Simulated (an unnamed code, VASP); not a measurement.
## C in VASP and in the unnamed code

The input INCAR:

```
ALGO = Normal
EDIFF = 1E-6
ENCUT = 520
GGA = CA
ISIF = 2
ISMEAR = 0
LASPH = True
LCHARG = False
LREAL = False
LWAVE = False
NBANDS = 36
NELM = 100
PREC = Accurate
SIGMA = 0.05
```

File KPOINTS:

```
k-points
0
Gamma
  10 10 2
```

File POSCAR:

```
C
1.0
    1.7834000000     -1.7834000000      0.0000000000
    1.7834000000      0.0000000000     -1.7834000000
   10.1058144400      5.6474927800      5.6474927800
C
12
Direct
    0.4409534733      0.4409534733      0.2708666667
   -0.0868298600     -0.0868298600      0.1042000000
   -0.0312631933     -0.0312631933      0.4375333333
    0.0243034733      0.0243034733      0.7708666667
    0.4965201400      0.4965201400      0.6042000000
   -0.4479131933     -0.4479131933      0.9375333333
    0.3367909733      0.3367909733      0.3958666667
    0.8090076400      0.8090076400      0.2292000000
   -0.1354256933     -0.1354256933      0.5625333333
   -0.0798590267     -0.0798590267      0.8958666667
   -0.6076423600     -0.6076423600      0.7292000000
    0.2812243067      0.2812243067      0.0625333333
```

Input for the unnamed code:

```yaml
crystal:
  lattice:
    - [1.7834, -1.7834, 0.0]
    - [1.7834, 0.0, -1.7834]
    - [10.10581444, 5.64749278, 5.64749278]
  atoms:
    - { symbol: C, position: [0.4409534733, 0.4409534733, 0.2708666667] }
    - { symbol: C, position: [-0.08682986, -0.08682986, 0.1042] }
    - { symbol: C, position: [-0.0312631933, -0.0312631933, 0.4375333333] }
    - { symbol: C, position: [0.0243034733, 0.0243034733, 0.7708666667] }
    - { symbol: C, position: [0.49652014, 0.49652014, 0.6042] }
    - { symbol: C, position: [-0.4479131933, -0.4479131933, 0.9375333333] }
    - { symbol: C, position: [0.3367909733, 0.3367909733, 0.3958666667] }
    - { symbol: C, position: [0.80900764, 0.80900764, 0.2292] }
    - { symbol: C, position: [-0.1354256933, -0.1354256933, 0.5625333333] }
    - { symbol: C, position: [-0.0798590267, -0.0798590267, 0.8958666667] }
    - { symbol: C, position: [-0.60764236, -0.60764236, 0.7292] }
    - { symbol: C, position: [0.2812243067, 0.2812243067, 0.0625333333] }
basis:
  ecutwfc: 420
kpoints:
  mp_grid: { grid: [10, 10, 2] }
hamiltonian:
  xc: lda
scf:
  occupations: { method: gaussian, width: 0.05 }
output:
  forces: true
  stress: true
  eigenvalues: true
```

Alike in both runs: task single point; functional LDA; k mesh 10 × 10 × 2; occupations gaussian, width 0.05 eV; no spin polarisation.

|  | VASP | unnamed code |
| --- | --- | --- |
| version | VASP 6.6.1 | unnamed code |
| potentials or method | VASP PAW LDA potentials, release 64 (C) | scalar-relativistic, plane waves, PAW |
| plane-wave cutoff (eV) | 520 | 420 |
| valence electrons in the cell | 48 | 48 |

|  | VASP | unnamed code | unnamed code less VASP |
| --- | --- | --- | --- |
| gap on the k mesh at the Fermi level (eV) | 0.75 | 0.75 | +0.003 |
| least direct gap on the mesh (eV) | 2.47 | 2.48 | +0.011 |
| pressure (GPa) | -11.1 | -12.6 | -1.44 |
| traceless stress, the component that is largest in VASP (GPa) | 15.41 | 15.43 | +0.020 |
| rms of the force components (eV/Å) | 1.103 | 1.107 | +0.0039 |

LDA's correlation is that of Perdew and Zunger in VASP and of Perdew and Wang (1992) in the unnamed code. Atom by atom the forces differ by 0.007 eV/Å (rms over components).

Time and hardware:

- unnamed code: 2.4 s of wall time on 2 threads of an Intel Xeon 6975P-C (Granite Rapids), started by `dft run input.yaml --threads 2 --pin off --max-ram 5120MiB --backend cpu --events-out ev --progress --plain --runs-dir out`.

Each time is that of a single run on a shared host, so it is rough. A run may also have computed things that aren't shown. The unnamed code was a development build.
